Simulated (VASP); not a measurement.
Input of a VASP 6.6.1 run:

Contents of INCAR:

```
SYSTEM = MnAs
PREC     = Accurate       ! precision mode
ENCUT    = 520            ! plane-wave cutoff, eV
EDIFF    = 1E-7           ! SCF threshold, eV
ISMEAR   = -1             ! smearing method
SIGMA    = 0.1            ! smearing width, eV
LREAL    = .False.        ! projectors in reciprocal space
LASPH    = .True.         ! aspherical terms in the spheres
NELM     = 150            ! most SCF steps
ALGO     = Normal         ! electronic algorithm
ISIF     = 2              ! what is computed and relaxed
LWAVE    = .False.        ! write WAVECAR
LCHARG   = .False.        ! write CHGCAR
ISPIN    = 2              ! spin polarisation
MAGMOM   = 4 -4 0 0       ! initial moments
LORBIT   = 11             ! projections on sites
LMAXMIX  = 4              ! l up to which the mixer works
GGA      = PE             ! functional
NBANDS   = 30             ! bands
```

File KPOINTS:

```
regular mesh
0
Gamma
  7 7 4
  0 0 0
```

The input POSCAR:

```
MnAs
1.0
    3.7100000000      0.0000000000      0.0000000000
   -1.8550000000      3.2129540000      0.0000000000
    0.0000000000      0.0000000000      5.6910000000
Mn As
2 2
Direct
    0.0000000000      0.0000000000      0.0000000000
    0.0000000000      0.0000000000      0.5000000000
    0.3333333333      0.6666666667      0.2500000000
    0.6666666667      0.3333333333      0.7500000000
```

Potentials or basis: VASP PAW PBE potentials, release 64 (Mn_pv, As).

Command:

```bash
$ cat potpaw_PBE.64/Mn_pv/POTCAR potpaw_PBE.64/As/POTCAR > POTCAR
$ mpirun -np 1 vasp_std > vasp.out
```

Q: Estimate the band gap on the k mesh.

A: Zero (filled and empty bands overlap).

Q: Predict the pressure.

A: -5.4 GPa.

Stress tensor (GPa, compression positive):
```
-5.75  0.00  0.00
 0.00 -5.75  0.00
 0.00  0.00 -4.60
```

Caveat: the cell stands under tension; the antiferromagnetic order is the one typed at the start, and another may lie lower.

Run time: the PBE single point behind this (4 atoms in its input) took 57 s on one MPI rank of Intel Xeon Platinum 8488C (Sapphire Rapids). The host was shared, so the time is rough.
